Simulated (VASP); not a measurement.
# PbS (Fm-3m) in VASP: a series of runs

Runs on PbS. Level: RPBE+D4. Tasks: single point.

All numbers are computed with VASP 6.6.1; they aren't measurements. Logs are shortened: lines on timing, memory, paths and dates and some standing lists are left out, and cuts for length are marked.

### Step 1. The cell of the first run

It takes space group Fm-3m (No. 225, cubic). Conventional cell: a = 5.982 Å, b = 5.982 Å, c = 5.982 Å, α = 90.00°, β = 90.00°, γ = 90.00°. Pb (site symmetry m-3m) has 6 S at 2.99 Å within 3.9 Å. S (site symmetry m-3m) has 6 Pb at 2.99 Å within 3.9 Å.

### Step 2. Single point, RPBE+D4 (26.75 Å³/atom)

The input, INCAR:

```
  PREC = Accurate
  ENCUT = 500
  EDIFF = 1E-6
  ISMEAR = 0
  SIGMA = 0.05
  LREAL = F
  LASPH = T
  NELM = 120
  ALGO = Normal
  ISIF = 2
  LWAVE = F
  LCHARG = F
  GGA = RP
  IVDW = 13
  NBANDS = 17
  GGA_COMPAT = F
```

The input, KPOINTS:

```
Automatic mesh
0
Gamma
  8 8 8
```

The input, POSCAR:

```
PbS
1.0
    0.0000000000      2.9907660764      2.9907660764
    2.9907660764      0.0000000000      2.9907660764
    2.9907660764      2.9907660764      0.0000000000
Pb S
1 1
Direct
    0.5000000000      0.5000000000      0.5000000000
    0.0000000000      0.0000000000      0.0000000000
```

Potentials or basis: VASP PAW PBE potentials, release 64 (Pb_d, S).

Command:

```bash
cat potpaw_PBE.64/Pb_d/POTCAR potpaw_PBE.64/S/POTCAR > POTCAR
mpirun -np 1 vasp_std > vasp.out
```

OUTCAR:

```text
PREC = Accurate
   ENCUT = 500
   EDIFF = 1E-6
   ISMEAR = 0
   LREAL = F
   LASPH = T
   NELM = 120
   ISIF = 2
   GGA = RP
   IVDW = 13

 ion  position               nearest neighbor table
   1  0.500  0.500  0.500-   2 2.99   2 2.99   2 2.99   2 2.99   2 2.99   2 2.99
   2  0.000  0.000  0.000-   1 2.99   1 2.99   1 2.99   1 2.99   1 2.99   1 2.99

  LATTYP: Found a face centered cubic cell.
 ALAT       =     5.9815321528

  Lattice vectors:

 A1 = (   0.0000000000,   2.9907660764,   2.9907660764)
 A2 = (   2.9907660764,   0.0000000000,   2.9907660764)
 A3 = (   2.9907660764,   2.9907660764,   0.0000000000)

Analysis of symmetry for initial positions (statically):
=====================================================================
 Subroutine PRICEL returns:
 Original cell was already a primitive cell.

 Routine SETGRP: Setting up the symmetry group for a
 face centered cubic supercell.

 Subroutine GETGRP returns: Found 48 space group operations
 (whereof 48 operations were pure point group operations)
 out of a pool of 48 trial point group operations.

The static configuration has the point symmetry O_h .

Analysis of symmetry for dynamics (positions and initial velocities):
=====================================================================
 Subroutine PRICEL returns:
 Original cell was already a primitive cell.

 Routine SETGRP: Setting up the symmetry group for a
 face centered cubic supercell.

 Subroutine GETGRP returns: Found 48 space group operations
 (whereof 48 operations were pure point group operations)
 out of a pool of 48 trial point group operations.

The dynamic configuration has the point symmetry O_h .

 Subroutine INISYM returns: Found 48 space group operations
 (whereof 48 operations are pure point group operations),
 and found     1 'primitive' translations

----------------------------------------------------------------------------------------

                                     Primitive cell

  volume of cell :      53.5029

  direct lattice vectors                    reciprocal lattice vectors
     0.000000000  2.990766076  2.990766076    -0.167181246  0.167181246  0.167181246
     2.990766076  0.000000000  2.990766076     0.167181246 -0.167181246  0.167181246
     2.990766076  2.990766076  0.000000000     0.167181246  0.167181246 -0.167181246

  length of vectors
[... 80 lines left out ...]
   ENCUT  =  500.0 eV  36.75 Ry    6.06 a.u.   7.71  7.71  7.71*2*pi/ulx,y,z
   NELM   =    120;   NELMIN=  2; NELMDL= -5     # of ELM steps
   EDIFF  = 0.1E-05   stopping-criterion for ELM
   LREAL  =      F    real-space projection
   EDIFFG = 0.1E-04   stopping-criterion for IOM
   NSW    =      0    number of steps for IOM
   IBRION =     -1    ionic relax: 0-MD 1-quasi-New 2-CG
   NFREE  =      0    steps in history (QN), initial steepest desc. (CG)
   ISIF   =      2    stress and relaxation
   ISYM   =      2    0-nonsym 1-usesym 2-fastsym
   POTIM  = 0.5000    time-step for ionic-motion
   TEBEG  =    0.0;   TEEND  =   0.0 temperature during run
   PSTRESS=    0.0 pullay stress
   NELECT =      20.0000    total number of electrons
   NUPDOWN=      -1.0000    fix difference up-down
   EMIN   =  10.00;   EMAX   =-10.00  energy-range for DOS
   EFERMI =   0.00;   METHOD = LEGACY
   ISMEAR =     0;   SIGMA  =   0.05  broadening in eV -4-tet -1-fermi 0-gaus
   EFERMI_NEDOS =   21; number of points for ismear=-14 and -15
   IALGO  =     38    algorithm
   IMIX   =      4    mixing-type and parameters
     AMIX     =   0.40;   BMIX     =  1.00
     AMIX_MAG =   1.60;   BMIX_MAG =  1.00
  volume/ion in A,a.u.               =      26.75       180.53
  Fermi-wavevector in a.u.,A,eV,Ry     =   1.179304  2.228561 18.922406  1.390758
  Thomas-Fermi vector in A             =   2.315617
   LORBIT       =      0    0 simple, 1 ext, 2 COOP (PROOUT), +10 PAW based schemes
   GGA     = RP    functional components
   LHFCALC =     F    Hartree Fock is set to
   AEXX    =    0.0000 exact exchange contribution
   IVDW    =    13    specifies the selected vdW correction
   LEPSILON=     F    determine dielectric tensor
   LRPA    =     F    only Hartree local field effects (RPA)
 non-spin polarized calculation
 Gauss-broadening in eV      SIGMA  =   0.05
  energy-cutoff  :      500.00
  volume of cell :       53.50
 maximum number of plane-waves:      1380
   NGX = 15   NGY = 15   NGZ = 15

 number of electron      20.0000002 magnetization

 Free energy of the ion-electron system (eV)
  ---------------------------------------------------
  ext. energy  EPLUGINS =         0.00000000
  ---------------------------------------------------
  free energy    TOTEN  =        -8.08811686 eV

  energy without entropy =       -8.08811686  energy(sigma->0) =       -8.08811686

 E-fermi :   5.8950     XC(G=0):  -9.3938

 val. band max:        5.5933755464   @ k =   0.5000   0.0000   0.0000
 cond. band min:       6.1459192701   @ k =   0.5000   0.0000   0.0000
 fundamental gap:      0.5525437237
 Fermi energy:         5.8950281804

 k-point     1 :       0.0000    0.0000    0.0000
  band No.  band energies     occupation
      1     -11.2417      2.00000
      2     -11.2417      2.00000
      3     -11.2417      2.00000
      4     -11.2201      2.00000
      5     -11.2201      2.00000
      6      -7.7470      2.00000
[... 457 lines left out ...]
      4     -11.2151      2.00000
      5     -11.1963      2.00000
      6      -6.3754      2.00000
[... 9 lines left out ...]
     16      16.5492      0.00000
     17      16.8400      0.00000

 [... further k-points ...]

------------------------ aborting loop because EDIFF is reached ----------------------------------------

  DFT-D4 for vdW energy calculation

  Edisp (eV):   -1.39398

  FORCE on cell =-STRESS in cart. coord.  units (eV):
  Direction    XX          YY          ZZ          XY          YZ          ZX
  --------------------------------------------------------------------------------------
  -------------------------------------------------------------------------------------
  Total      -0.33009    -0.33009    -0.33009     0.00000     0.00000     0.00000
  in kB      -9.88464    -9.88464    -9.88464     0.00000     0.00000     0.00000
  external pressure =       -9.88 kB  Pullay stress =        0.00 kB

 VOLUME and BASIS-vectors are now :
 -----------------------------------------------------------------------------
  energy-cutoff  :      500.00
  volume of cell :       53.50
      direct lattice vectors                 reciprocal lattice vectors
     0.000000000  2.990766076  2.990766076    -0.167181246  0.167181246  0.167181246
     2.990766076  0.000000000  2.990766076     0.167181246 -0.167181246  0.167181246
     2.990766076  2.990766076  0.000000000     0.167181246  0.167181246 -0.167181246

 POSITION                                       TOTAL-FORCE (eV/Angst)
 -----------------------------------------------------------------------------------
      2.99077      2.99077      2.99077        -0.000000      0.000000      0.000000
      0.00000      0.00000      0.00000         0.000000     -0.000000     -0.000000
 -----------------------------------------------------------------------------------
    total drift:                                0.000000     -0.000000      0.000000

  FREE ENERGIE OF THE ION-ELECTRON SYSTEM (eV)
  ---------------------------------------------------
  free  energy   TOTEN  =        -9.4820944463 eV

  energy  without entropy=       -9.4820944463  energy(sigma->0) =       -9.48209445
```

OSZICAR:

```text
N       E                     dE             d eps       ncg     rms          rms(c)
DAV:   1     0.149786079080E+03    0.14979E+03   -0.95479E+03   994   0.120E+03
DAV:   2     0.337741995474E+01   -0.14641E+03   -0.14143E+03  1038   0.305E+02
DAV:   3    -0.830869520283E+01   -0.11686E+02   -0.11379E+02  1286   0.874E+01
DAV:   4    -0.858381742448E+01   -0.27512E+00   -0.27474E+00  1250   0.151E+01
DAV:   5    -0.859191218888E+01   -0.80948E-02   -0.80937E-02  1423   0.252E+00    0.494E+00
DAV:   6    -0.807470707203E+01    0.51721E+00   -0.14444E+00  1546   0.781E+00    0.368E+00
DAV:   7    -0.807929007497E+01   -0.45830E-02   -0.16588E-01  1183   0.204E+00    0.214E+00
DAV:   8    -0.808804375893E+01   -0.87537E-02   -0.23236E-02  1147   0.162E+00    0.304E-01
DAV:   9    -0.808763167458E+01    0.41208E-03   -0.43278E-03  1537   0.583E-01    0.991E-02
DAV:  10    -0.808806291479E+01   -0.43124E-03   -0.76265E-04  1115   0.154E-01    0.785E-02
DAV:  11    -0.808811209523E+01   -0.49180E-04   -0.18756E-04  1314   0.134E-01    0.340E-02
DAV:  12    -0.808811668529E+01   -0.45901E-05   -0.13343E-05  1199   0.267E-02    0.759E-03
DAV:  13    -0.808811685889E+01   -0.17360E-06   -0.41201E-07  1015   0.426E-03
   1 F= -.94820944E+01 E0= -.94820944E+01  d E =-.256031E-14
```

stdout:

```text
POSCAR found type information on POSCAR PbS
 POSCAR found :  2 types and       2 ions
 scaLAPACK will be used
 -----------------------------------------------------------------------------
|                                                                             |
|                                                                             |
|     You enforced a specific xc type in the INCAR file but a different       |
|     I HOPE YOU KNOW WHAT YOU ARE DOING!                                     |
|                                                                             |
 -----------------------------------------------------------------------------

 LDA part: xc-table for (Slater+PW92), standard interpolation
 POSCAR, INCAR and KPOINTS ok, starting setup
 FFT: planning ... GRIDC
 FFT: planning ... GRID_SOFT
 FFT: planning ... GRID
 WAVECAR not read
 entering main loop
```

Run time: 24 s. Hardware: 1 thread of Intel Xeon (Emerald Rapids), shared host; peak memory 0.18 GiB.

What came out:

* Free energy: -9.4821 eV
* Pressure: -1.0 GPa
* Band gap on the k mesh: 0.55 eV
* Dispersion energy per atom: -0.697 eV

Caveat: the PAW data sets were made with another functional, which shifts forces and pressure a little; spin-orbit coupling is left out, which moves the levels of the heavy elements. A k mesh can miss the band edges.

### Step 3. Single point, RPBE+D4 (27.28 Å³/atom)

This run uses another cell than the first one, of 27.28 Å³/atom.

The input, INCAR:

```
ALGO     = Normal         # electronic algorithm
EDIFF    = 1E-6           # SCF threshold, eV
ENCUT    = 500            # plane-wave cutoff, eV
GGA      = RP             # functional
GGA_COMPAT= F            
ISIF     = 2              # what is computed and relaxed
ISMEAR   = 0              # smearing method
IVDW     = 13             # dispersion correction
LASPH    = T              # aspherical terms in the spheres
LCHARG   = T              # write CHGCAR
LELF     = T              # ELF
LREAL    = F              # projectors in reciprocal space
LVHAR    = T            
LWAVE    = F              # write WAVECAR
NBANDS   = 17             # bands
NELM     = 120            # most SCF steps
PREC     = Accurate       # precision mode
SIGMA    = 0.05           # smearing width, eV
```

The input, KPOINTS:

```
k-points
0
Gamma
  8 8 8
```

The input, POSCAR:

```
PbS
1.0
    0.0000000000      3.0101871795      3.0101871795
    3.0101871795      0.0000000000      3.0101871795
    3.0101871795      3.0101871795      0.0000000000
Pb S
1 1
Direct
    0.5000000000      0.5000000000      0.5000000000
    0.0000000000      0.0000000000      0.0000000000
```

Potentials or basis: VASP PAW PBE potentials, release 64 (Pb_d, S).

Command:

```bash
cat potpaw_PBE.64/Pb_d/POTCAR potpaw_PBE.64/S/POTCAR > POTCAR
mpirun -np 1 vasp_std > vasp.out
```

OUTCAR:

```text
EDIFF = 1E-6
   ENCUT = 500
   GGA = RP
   ISIF = 2
   ISMEAR = 0
   IVDW = 13
   LASPH = T
   LREAL = F
   NELM = 120
   PREC = Accurate

 ion  position               nearest neighbor table
   1  0.500  0.500  0.500-   2 3.01   2 3.01   2 3.01   2 3.01   2 3.01   2 3.01
   2  0.000  0.000  0.000-   1 3.01   1 3.01   1 3.01   1 3.01   1 3.01   1 3.01

  LATTYP: Found a face centered cubic cell.
 ALAT       =     6.0203743590

  Lattice vectors:

 A1 = (   0.0000000000,   3.0101871795,   3.0101871795)
 A2 = (   3.0101871795,   0.0000000000,   3.0101871795)
 A3 = (   3.0101871795,   3.0101871795,   0.0000000000)

Analysis of symmetry for initial positions (statically):
=====================================================================
 Subroutine PRICEL returns:
 Original cell was already a primitive cell.

 Routine SETGRP: Setting up the symmetry group for a
 face centered cubic supercell.

 Subroutine GETGRP returns: Found 48 space group operations
 (whereof 48 operations were pure point group operations)
 out of a pool of 48 trial point group operations.

The static configuration has the point symmetry O_h .

Analysis of symmetry for dynamics (positions and initial velocities):
=====================================================================
 Subroutine PRICEL returns:
 Original cell was already a primitive cell.

 Routine SETGRP: Setting up the symmetry group for a
 face centered cubic supercell.

 Subroutine GETGRP returns: Found 48 space group operations
 (whereof 48 operations were pure point group operations)
 out of a pool of 48 trial point group operations.

The dynamic configuration has the point symmetry O_h .

 Subroutine INISYM returns: Found 48 space group operations
 (whereof 48 operations are pure point group operations),
[... 110 lines left out ...]
   EFERMI =   0.00;   METHOD = LEGACY
   ISMEAR =     0;   SIGMA  =   0.05  broadening in eV -4-tet -1-fermi 0-gaus
   EFERMI_NEDOS =   21; number of points for ismear=-14 and -15
   IALGO  =     38    algorithm
   IMIX   =      4    mixing-type and parameters
     AMIX     =   0.40;   BMIX     =  1.00
     AMIX_MAG =   1.60;   BMIX_MAG =  1.00
  volume/ion in A,a.u.               =      27.28       184.07
  Fermi-wavevector in a.u.,A,eV,Ry     =   1.171695  2.214183 18.679026  1.372870
  Thomas-Fermi vector in A             =   2.308135
   LORBIT       =      0    0 simple, 1 ext, 2 COOP (PROOUT), +10 PAW based schemes
   GGA     = RP    functional components
   LHFCALC =     F    Hartree Fock is set to
   AEXX    =    0.0000 exact exchange contribution
   IVDW    =    13    specifies the selected vdW correction
   LEPSILON=     F    determine dielectric tensor
   LRPA    =     F    only Hartree local field effects (RPA)
 non-spin polarized calculation
 Gauss-broadening in eV      SIGMA  =   0.05
  energy-cutoff  :      500.00
  volume of cell :       54.55
 maximum number of plane-waves:      1411
   NGX = 15   NGY = 15   NGZ = 15

 number of electron      20.0000004 magnetization

 Free energy of the ion-electron system (eV)
  ---------------------------------------------------
  ext. energy  EPLUGINS =         0.00000000
  ---------------------------------------------------
  free energy    TOTEN  =        -8.10171601 eV

  energy without entropy =       -8.10171601  energy(sigma->0) =       -8.10171601

 E-fermi :   5.6290     XC(G=0):  -9.3001

 val. band max:        5.3297136567   @ k =   0.5000   0.0000   0.0000
 cond. band min:       5.9480944905   @ k =   0.5000   0.0000   0.0000
 fundamental gap:      0.6183808339
 Fermi energy:         5.6290358253

 k-point     1 :       0.0000    0.0000    0.0000
  band No.  band energies     occupation
      1     -11.4622      2.00000
      2     -11.4622      2.00000
      3     -11.4622      2.00000
      4     -11.4402      2.00000
      5     -11.4402      2.00000
      6      -7.8244      2.00000
[... 457 lines left out ...]
      4     -11.4372      2.00000
      5     -11.4197      2.00000
      6      -6.5121      2.00000
[... 9 lines left out ...]
     16      16.3092      0.00000
     17      16.5683      0.00000

 [... further k-points ...]

------------------------ aborting loop because EDIFF is reached ----------------------------------------

  DFT-D4 for vdW energy calculation

  Edisp (eV):   -1.37358

  FORCE on cell =-STRESS in cart. coord.  units (eV):
  Direction    XX          YY          ZZ          XY          YZ          ZX
  --------------------------------------------------------------------------------------
  -------------------------------------------------------------------------------------
  Total      -0.32172    -0.32172    -0.32172    -0.00000     0.00000    -0.00000
  in kB      -9.44895    -9.44895    -9.44895    -0.00000     0.00000    -0.00000
  external pressure =       -9.45 kB  Pullay stress =        0.00 kB

 VOLUME and BASIS-vectors are now :
 -----------------------------------------------------------------------------
  energy-cutoff  :      500.00
  volume of cell :       54.55
      direct lattice vectors                 reciprocal lattice vectors
     0.000000000  3.010187179  3.010187179    -0.166102628  0.166102628  0.166102628
     3.010187179  0.000000000  3.010187179     0.166102628 -0.166102628  0.166102628
     3.010187179  3.010187179  0.000000000     0.166102628  0.166102628 -0.166102628

 POSITION                                       TOTAL-FORCE (eV/Angst)
 -----------------------------------------------------------------------------------
      3.01019      3.01019      3.01019        -0.000000     -0.000000      0.000000
      0.00000      0.00000      0.00000         0.000000      0.000000     -0.000000
 -----------------------------------------------------------------------------------
    total drift:                                0.000000     -0.000000      0.000000

  FREE ENERGIE OF THE ION-ELECTRON SYSTEM (eV)
  ---------------------------------------------------
  free  energy   TOTEN  =        -9.4752975490 eV

  energy  without entropy=       -9.4752975490  energy(sigma->0) =       -9.47529755
```

It took 15 s on 1 thread of Intel Xeon 8481C, shared host; peak memory 0.18 GiB.

What came out:

* Free energy: -9.4753 eV
* Pressure: -0.9 GPa
* Band gap on the k mesh: 0.62 eV
* Dispersion energy per atom: -0.687 eV

Caveat: the PAW data sets were made with another functional, which shifts forces and pressure a little; spin-orbit coupling is left out, which moves the levels of the heavy elements. A k mesh can miss the band edges.
